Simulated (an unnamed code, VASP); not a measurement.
# TeMo2 in VASP and in the unnamed code

File INCAR:

```
ALGO = Normal
EDIFF = 1E-7
EDIFFG = -0.08
ENCUT = 500
GGA = PE
GGA_COMPAT = F
IBRION = 2
ISIF = 3
ISMEAR = 0
LASPH = T
LCHARG = F
LREAL = F
LWAVE = F
NELM = 120
NELMIN = 4
NSW = 36
PREC = Accurate
SIGMA = 0.2
```

KPOINTS

```
k-points
0
Gamma
  5 5 5
```

File POSCAR:

```
TeMo2
1.0
    0.0000000000      3.5022097800      3.5022097800
    3.5022097800      0.0000000000      3.5022097800
    3.5022097800      3.5022097800      0.0000000000
Te Mo
1 2
Direct
    0.5000000000      0.5000000000      0.5000000000
    0.0000000000      0.0000000000      0.0000000000
    0.2500000000      0.2500000000      0.2500000000
```

Input for the unnamed code:

```yaml
crystal:
  lattice:
    - [0.0, 3.50220978, 3.50220978]
    - [3.50220978, 0.0, 3.50220978]
    - [3.50220978, 3.50220978, 0.0]
  atoms:
    - { symbol: Te, position: [0.5, 0.5, 0.5] }
    - { symbol: Mo, position: [0.0, 0.0, 0.0] }
    - { symbol: Mo, position: [0.25, 0.25, 0.25] }
basis:
  ecutwfc: 420
kpoints:
  mp_grid: { grid: [5, 5, 5] }
hamiltonian:
  xc: pbe
scf:
  occupations: { method: gaussian, width: 0.2 }
  lower_state_search: "off"
output:
  forces: true
  stress: true
  eigenvalues: true
relax:
  adjacent_minimum: "off"
  f_tol: 0.08
  max_steps: 16
  cell: { stress_tol: 0.8 }
```

Alike in both runs: task relaxation of cell and atoms; functional PBE; k mesh 5 × 5 × 5; occupations gaussian, width 0.2 eV; no spin polarisation.

```csv
,VASP,unnamed code
version,VASP 6.6.1,unnamed code
potentials or method,"VASP PAW PBE potentials, release 64 (Te, Mo_sv), cutoff 500 eV","scalar-relativistic, plane waves, PAW"
valence electrons in the cell,34,44
```

|  | VASP | unnamed code | unnamed code less VASP |
| --- | --- | --- | --- |
| gap on the k mesh at the Fermi level, each at its own relaxed structure (eV) | 0.24 | 0.24 | +0.002 |
| relaxed volume (Å³/atom) | 20.17 | 20.17 | -0.004 |
| relaxed cell length with the largest relative difference (Å) | 4.407 | 4.407 | -0.0003 |

VASP's potentials hold 34 valence electrons a cell and the unnamed code's 44, so a difference there can come from the potentials and not from the codes.

Neither program's run includes spin-orbit coupling. Noted on VASP's run: the volume moved by over 15 %.

Run times:

|  | VASP | unnamed code |
| --- | --- | --- |
| wall time | not given | 17 s |
| run on | 1 core | 1 thread |
| processor | AMD EPYC 9R45 (Zen 5) | Arm Neoverse V1 |
| launch command | `mpirun -np 1 vasp_std > vasp.out` | `dft run input.yaml --threads 1 --pin off --max-ram 2560MiB --backend cpu --events-out ev --progress --plain --runs-dir out` |

Each time is that of a single run on a host shared with other jobs, which can slow it. The unnamed code's time covers its whole relaxation, of 6 steps. The unnamed code was a development build. These times show the scale of the cost.
